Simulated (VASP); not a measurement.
Wanted: the native input for a VASP 6.6.1 run.

| Item | Value |
| --- | --- |
| Task | single point |
| Functional | r2SCAN |
| Potentials or basis | VASP PAW PBE potentials, release 64 (P) |
| Cutoff | 520 eV |
| k mesh | 8 × 1 × 6 |
| Occupations | gaussian, width 0.02 eV |
| Spin | no spin polarisation |
| Dipole correction | no |
| Further INCAR settings | ALGO = Normal; EDIFF = 1e-06; NBANDS = 18 |

P, a slab with vacuum:

```
P
1.0
     3.30282    0.00000    0.00000
     0.00000   34.98932    0.00000
     0.00000    0.00000    4.56659
P
4
Direct
  0.00000 0.97013 0.59148
  0.00000 0.02987 0.40852
  0.50000 0.02987 0.09148
  0.50000 0.97013 0.90852
```

This cell differs from its parent crystal: uniaxial strain along c: -1.5 %.

The input as run:

POSCAR

```
P
1.0
    3.3028243590      0.0000000000      0.0000000000
    0.0000000000     34.9893205398      0.0000000000
    0.0000000000      0.0000000000      4.5665861323
P
4
Direct
    0.0000000000      0.9701265430      0.5914832098
    0.0000000000      0.0298734570      0.4085167902
    0.5000000000      0.0298734570      0.0914832098
    0.5000000000      0.9701265430      0.9085167902
```

INCAR.step1

```
PREC = Accurate
ENCUT = 520
ISMEAR = 0
SIGMA = 0.02
LREAL = False
LASPH = True
NELM = 80
NBANDS = 18
GGA = PE
ALGO = Normal
EDIFF = 1E-4
LWAVE = True
LCHARG = False
```

INCAR.step2

```
PREC = Accurate
ENCUT = 520
EDIFF = 1E-6
ISMEAR = 0
SIGMA = 0.02
LREAL = False
LASPH = True
NELM = 80
ALGO = Normal
ISIF = 2
LWAVE = False
LCHARG = True
METAGGA = R2SCAN
LMIXTAU = True
LELF = True
LVHAR = True
NBANDS = 18
ISTART = 1
```

KPOINTS

```
regular mesh
0
Gamma
  8 1 6
```

Potentials or basis: VASP PAW PBE potentials, release 64 (P).

Command:

```bash
$ cat potpaw_PBE.64/P/POTCAR > POTCAR
$ cp INCAR.step1 INCAR
$ mpirun -np 1 vasp_std > vasp.out
$ cp INCAR.step2 INCAR
$ mpirun -np 1 vasp_std > vasp.out
```

Results of the run:

```yaml
Largest_force: 0.166 eV/Å
Band_gap_on_the_k_mesh: 1.01 eV
```

Caveat: the cell differs from its parent crystal (uniaxial strain along c: -1.5 %); there is no dipole correction, which matters where the two faces differ; the PAW data sets were made with another functional, which shifts forces and pressure a little.

Run time: 52 min on 1 thread of Intel Xeon 8259CL (shared host), peak memory 0.75 GiB.
